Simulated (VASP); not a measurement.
# Mn (Im-3m) in VASP: further runs

Runs on Mn. Level: PBE. Tasks: single point.

Everything below comes from runs of VASP 6.6.1. Logs are shortened: lines on timing, memory, paths and dates and some standing lists are left out, and cuts for length are marked.

## 1. The cell of the first run

It takes space group Im-3m (No. 229, cubic). Conventional cell: a = 2.820 Å, b = 2.820 Å, c = 2.820 Å, α = 90.00°, β = 90.00°, γ = 90.00°. Within 3.2 Å of Mn (site symmetry m-3m) lie 14 Mn at 2.44 to 2.82 Å.

## 2. Single point, PBE

Contents of INCAR:

```
SYSTEM = Mn
PREC     = Accurate       ! precision mode
ENCUT    = 520            ! plane-wave cutoff, eV
EDIFF    = 1E-6           ! SCF threshold, eV
ISMEAR   = -1             ! smearing method
SIGMA    = 0.06122561905347299 ! smearing width, eV
LREAL    = .False.        ! projectors in reciprocal space
LASPH    = .True.         ! aspherical terms in the spheres
NELM     = 100            ! most SCF steps
ALGO     = Normal         ! electronic algorithm
ISIF     = 2              ! what is computed and relaxed
LWAVE    = .False.        ! write WAVECAR
LCHARG   = .False.        ! write CHGCAR
GGA      = PE             ! functional
NBANDS   = 12             ! bands
```

Contents of KPOINTS:

```
regular mesh
0
Gamma
  28 28 28
  0 0 0
```

Contents of POSCAR:

```
Mn
1.0
   -1.4102196118      1.4102196118      1.4102196118
    1.4102196118     -1.4102196118      1.4102196118
    1.4102196118      1.4102196118     -1.4102196118
Mn
1
Direct
    0.0000000000      0.0000000000      0.0000000000
```

Potentials or basis: VASP PAW PBE potentials, release 64 (Mn_pv).

Run with:

```console
$ cat potpaw_PBE.64/Mn_pv/POTCAR > POTCAR
$ mpirun -np 1 vasp_std > vasp.out
```

OUTCAR:

```text
SYSTEM = Mn
   PREC = Accurate
   ENCUT = 520
   EDIFF = 1E-6
   ISMEAR = -1
   LREAL = .False.
   LASPH = .True.
   NELM = 100
   ISIF = 2
   GGA = PE

 ion  position               nearest neighbor table
   1  0.000  0.000  0.000-

  LATTYP: Found a body centered cubic cell.
 ALAT       =     2.8204392236

  Lattice vectors:

 A1 = (  -1.4102196118,   1.4102196118,   1.4102196118)
 A2 = (   1.4102196118,  -1.4102196118,   1.4102196118)
 A3 = (   1.4102196118,   1.4102196118,  -1.4102196118)

Analysis of symmetry for initial positions (statically):
=====================================================================
 Subroutine PRICEL returns:
 Original cell was already a primitive cell.

 Routine SETGRP: Setting up the symmetry group for a
 body centered cubic supercell.

 Subroutine GETGRP returns: Found 48 space group operations
 (whereof 48 operations were pure point group operations)
 out of a pool of 48 trial point group operations.

The static configuration has the point symmetry O_h .

Analysis of symmetry for dynamics (positions and initial velocities):
=====================================================================
 Subroutine PRICEL returns:
 Original cell was already a primitive cell.

 Routine SETGRP: Setting up the symmetry group for a
 body centered cubic supercell.

 Subroutine GETGRP returns: Found 48 space group operations
 (whereof 48 operations were pure point group operations)
 out of a pool of 48 trial point group operations.

The dynamic configuration has the point symmetry O_h .

 Subroutine INISYM returns: Found 48 space group operations
 (whereof 48 operations are pure point group operations),
 and found     1 'primitive' translations

----------------------------------------------------------------------------------------

                                     Primitive cell

  volume of cell :      11.2181

  direct lattice vectors                    reciprocal lattice vectors
    -1.410219612  1.410219612  1.410219612     0.000000000  0.354554706  0.354554706
     1.410219612 -1.410219612  1.410219612     0.354554706  0.000000000  0.354554706
     1.410219612  1.410219612 -1.410219612     0.354554706  0.354554706  0.000000000

  length of vectors
     2.442572017  2.442572017  2.442572017     0.501416074  0.501416074  0.501416074

  position of ions in fractional coordinates (direct lattice)
     0.000000000  0.000000000  0.000000000

  ion indices of the primitive-cell ions
   primitive index   ion index
                 1           1

----------------------------------------------------------------------------------------

 KPOINTS: regular mesh

Automatic generation of k-mesh.
 Grid dimensions read from file:
 generate k-points for:   28   28   28

 Generating k-lattice:

  Cartesian coordinates                     Fractional coordinates (reciprocal lattice)
     0.000000000  0.012662668  0.012662668     0.035714286  0.000000000  0.000000000
     0.012662668  0.000000000  0.012662668     0.000000000  0.035714286  0.000000000
     0.012662668  0.012662668  0.000000000     0.000000000  0.000000000  0.035714286

  Length of vectors
     0.017907717  0.017907717  0.017907717

  Shift w.r.t. Gamma in fractional coordinates (k-lattice)
     0.000000000  0.000000000  0.000000000

 Subroutine IBZKPT returns following result:
 ===========================================

 Found    624 irreducible k-points:

 Following reciprocal coordinates:
            Coordinates               Weight
  0.000000  0.000000  0.000000      1.000000
  0.035714  0.000000  0.000000     12.000000
  0.071429  0.000000  0.000000     12.000000
  0.107143  0.000000  0.000000     12.000000
  0.142857  0.000000  0.000000     12.000000
  0.178571  0.000000  0.000000     12.000000
[... 16 lines left out ...]
  0.285714  0.035714  0.000000     48.000000
  0.321429  0.035714  0.000000     48.000000
 [... further k-points ...]
   k-points           NKPTS =    624   k-points in BZ     NKDIM =    624   number of bands    NBANDS=     12
   number of dos      NEDOS =    301   number of ions     NIONS =      1
   total plane-waves  NPLWV =   5832
   dimension x,y,z NGX =    18 NGY =   18 NGZ =   18
   dimension x,y,z NGXF=    36 NGYF=   36 NGZF=   36
   ions per type =               1
   NGX,Y,Z   is equivalent  to a cutoff of  12.25, 12.25, 12.25 a.u.
   NGXF,Y,Z  is equivalent  to a cutoff of  24.50, 24.50, 24.50 a.u.
 SYSTEM =  Mn
   PREC   = accura    normal or accurate (medium, high low for compatibility)
   ISTART =      0    job   : 0-new  1-cont  2-samecut
   ICHARG =      2    charge: 1-file 2-atom 10-const
   ISPIN  =      1    spin polarized calculation?
   LNONCOLLINEAR =      F non collinear calculations
   LSORBIT =      F    spin-orbit coupling
   LASPH  =      T    aspherical Exc in radial PAW
   ENCUT  =  520.0 eV  38.22 Ry    6.18 a.u.   4.54  4.54  4.54*2*pi/ulx,y,z
   NELM   =    100;   NELMIN=  2; NELMDL= -5     # of ELM steps
   EDIFF  = 0.1E-05   stopping-criterion for ELM
   LREAL  =      F    real-space projection
   EDIFFG = 0.1E-04   stopping-criterion for IOM
   NSW    =      0    number of steps for IOM
   IBRION =     -1    ionic relax: 0-MD 1-quasi-New 2-CG
   NFREE  =      0    steps in history (QN), initial steepest desc. (CG)
   ISIF   =      2    stress and relaxation
   ISYM   =      2    0-nonsym 1-usesym 2-fastsym
   POTIM  = 0.5000    time-step for ionic-motion
   TEBEG  =    0.0;   TEEND  =   0.0 temperature during run
   PSTRESS=    0.0 pullay stress
   NELECT =      13.0000    total number of electrons
   NUPDOWN=      -1.0000    fix difference up-down
   EMIN   =  10.00;   EMAX   =-10.00  energy-range for DOS
   EFERMI =   0.00;   METHOD = LEGACY
   ISMEAR =    -1;   SIGMA  =   0.06  broadening in eV -4-tet -1-fermi 0-gaus
   EFERMI_NEDOS =   21; number of points for ismear=-14 and -15
   IALGO  =     38    algorithm
   IMIX   =      4    mixing-type and parameters
     AMIX     =   0.40;   BMIX     =  1.00
     AMIX_MAG =   1.60;   BMIX_MAG =  1.00
  volume/ion in A,a.u.               =      11.22        75.70
  Fermi-wavevector in a.u.,A,eV,Ry     =   1.719554  3.249486 40.230613  2.956867
  Thomas-Fermi vector in A             =   2.796159
   LORBIT       =      0    0 simple, 1 ext, 2 COOP (PROOUT), +10 PAW based schemes
   GGA     = PE    functional components
   LHFCALC =     F    Hartree Fock is set to
   AEXX    =    0.0000 exact exchange contribution
   IVDW    =     0    specifies the selected vdW correction
   LEPSILON=     F    determine dielectric tensor
   LRPA    =     F    only Hartree local field effects (RPA)
 non-spin polarized calculation
  energy-cutoff  :      520.00
  volume of cell :       11.22
 maximum number of plane-waves:       321
   NGX =  9   NGY =  9   NGZ =  9

 number of electron      13.0000021 magnetization

 Free energy of the ion-electron system (eV)
  ---------------------------------------------------
  ext. energy  EPLUGINS =         0.00000000
  ---------------------------------------------------
  free energy    TOTEN  =        -8.83650536 eV

  energy without entropy =       -8.80723652  energy(sigma->0) =       -8.82187094

 E-fermi :  10.2277     XC(G=0): -13.7666

 val. band max:       10.2249413675   @ k =  -0.2143   0.2857   0.1429
 cond. band min:      10.2299687862   @ k =  -0.2857   0.5000   0.0714
 fundamental gap:      0.0050274188
 Fermi energy:        10.2276916519

 k-point     1 :       0.0000    0.0000    0.0000
  band No.  band energies     occupation
      1     -37.7942      2.00000
      2     -37.7942      2.00000
      3     -37.7942      2.00000
      4       1.7854      2.00000
      5       8.7153      2.00000
      6       8.7153      2.00000
      7       8.7153      2.00000
      8      10.5433      0.01147
      9      10.5433      0.01147
     10      33.6023      0.00000
     11      33.6023      0.00000
     12      33.6023      0.00000

 k-point     2 :       0.0357    0.0000    0.0000
  band No.  band energies     occupation
      1     -37.8028      2.00000
      2     -37.7970      2.00000
      3     -37.7943      2.00000
      4       1.8408      2.00000
      5       8.6963      2.00000
      6       8.7130      2.00000
      7       8.7495      2.00000
      8      10.5222      0.01617
      9      10.5447      0.01122
     10      33.4009      0.00000
     11      33.5733      0.00000
     12      33.6219      0.00000

 k-point     3 :       0.0714    0.0000    0.0000
  band No.  band energies     occupation
      1     -37.8281      2.00000
      2     -37.8050      2.00000
      3     -37.7943      2.00000
      4       2.0054      2.00000
      5       8.6406      2.00000
      6       8.7039      2.00000
      7       8.8512      2.00000
      8      10.4642      0.04117
      9      10.5490      0.01046
     10      32.8309      0.00000
     11      33.4645      0.00000
     12      33.6786      0.00000
[... 286 lines left out ...]
 k-point    23 :       0.2857    0.0357    0.0000
  band No.  band energies     occupation
      1     -38.2405      2.00000
      2     -37.9380      2.00000
      3     -37.7991      2.00000
      4       4.8699      2.00000
      5       7.7788      2.00000
      6       8.5305      2.00000
      7      10.3136      0.39481
      8      10.7073      0.00079
      9      10.8075      0.00015
     10      24.4781      0.00000
     11      29.6201      0.00000
     12      33.5389      0.00000

 k-point    24 :       0.3214    0.0357    0.0000
  band No.  band energies     occupation
      1     -38.3053      2.00000
      2     -37.9600      2.00000
      3     -37.7994      2.00000
      4       5.2105      2.00000
      5       7.6481      2.00000
      6       8.7968      2.00000
      7      10.3862      0.13980
      8      10.7480      0.00041
      9      11.1762      0.00000
     10      23.0444      0.00000
     11      29.0387      0.00000
     12      32.7812      0.00000

 [... further k-points ...]

------------------------ aborting loop because EDIFF is reached ----------------------------------------

  FORCE on cell =-STRESS in cart. coord.  units (eV):
  Direction    XX          YY          ZZ          XY          YZ          ZX
  --------------------------------------------------------------------------------------
  -------------------------------------------------------------------------------------
  Total       -0.7116695     -0.7116695     -0.7116695      0.0000000      0.0000000      0.0000000
  in kB     -101.6409430   -101.6409430   -101.6409430      0.0000000      0.0000000      0.0000000
  external PRESSURE =    -101.6409430 kB  Pullay stress =       0.0000000 kB

 VOLUME and BASIS-vectors are now :
 -----------------------------------------------------------------------------
  energy-cutoff  :      520.00
  volume of cell :       11.22
      direct lattice vectors                 reciprocal lattice vectors
    -1.410219612  1.410219612  1.410219612     0.000000000  0.354554706  0.354554706
     1.410219612 -1.410219612  1.410219612     0.354554706  0.000000000  0.354554706
     1.410219612  1.410219612 -1.410219612     0.354554706  0.354554706  0.000000000

 POSITION                                       TOTAL-FORCE (eV/Angst)
 -----------------------------------------------------------------------------------
      0.00000      0.00000      0.00000        -0.000000     -0.000000      0.000000
 -----------------------------------------------------------------------------------
    total drift:                                0.000000      0.000000      0.000000

  FREE ENERGIE OF THE ION-ELECTRON SYSTEM (eV)
  ---------------------------------------------------
  free  energy   TOTEN  =        -8.8365053595 eV

  energy  without entropy=       -8.8072365247  energy(sigma->0) =       -8.82187094
```

It took 23 s on 1 thread of Intel Xeon 6975P-C (Granite Rapids), shared host; peak memory 0.19 GiB.

What came out:

- Free energy: -8.8365 eV
- Pressure: -10.2 GPa

Levels at points of the mesh, in eV from the Fermi level:
```csv
k point,band 3,band 4,band 5,band 6,band 7,band 8,band 9,band 10
"(0.00, 0.00, 0.00)",-48.02,-8.44,-1.51,-1.51,-1.51,0.32,0.32,23.37
"(0.50, 0.00, 0.00)",-48.02,-4.73,-2.88,0.30,0.59,0.60,1.80,8.82
"(0.50, 0.50, 0.50)",-48.49,-4.52,-4.52,1.46,1.46,1.46,10.25,10.25
```

Caveat: the run has no spin polarisation. Spin polarisation is off, so any magnetic state and its effect on volume and gap are missing.

## 3. Single point, PBE

This run uses another cell than the first one, of 10.14 Å³/atom, 0.904 times its volume.

Contents of INCAR:

```
SYSTEM = Mn
PREC = Accurate
ENCUT = 520
EDIFF = 1E-7
ISMEAR = -1
SIGMA = 0.06122561905347299
LREAL = .False.
LASPH = .True.
NELM = 100
ALGO = Normal
ISIF = 2
LWAVE = .False.
LCHARG = .False.
GGA = PE
NBANDS = 12
```

Contents of KPOINTS:

```
Automatic mesh
0
Gamma
  19 19 19
  0 0 0
```

Contents of POSCAR:

```
Mn
1.0
   -1.3634888417      1.3634888417      1.3634888417
    1.3634888417     -1.3634888417      1.3634888417
    1.3634888417      1.3634888417     -1.3634888417
Mn
1
Direct
    0.0000000000      0.0000000000      0.0000000000
```

Potentials or basis: VASP PAW PBE potentials, release 64 (Mn_pv).

Run with:

```console
$ cat potpaw_PBE.64/Mn_pv/POTCAR > POTCAR
$ mpirun -np 1 vasp_std > vasp.out
```

Run time: 16 s. Hardware: 1 thread of Intel Xeon 6975P-C, shared host; peak memory 0.14 GiB.

It converged, with:

| Item | Value |
| --- | --- |
| Free energy | -8.8129 eV |
| Pressure | 19.6 GPa |

Levels at points of the mesh, in eV from the Fermi level:
```
           k point  band 2  band 3  band 4  band 5  band 6  band 7  band 8  band 9  band 10  band 11
(0.00, 0.00, 0.00)  -47.99  -47.99   -8.93   -1.73   -1.73   -1.73    0.37    0.37    24.21    24.21
```

Caveat: the run has no spin polarisation. Spin polarisation is off, so any magnetic state and its effect on volume and gap are missing.
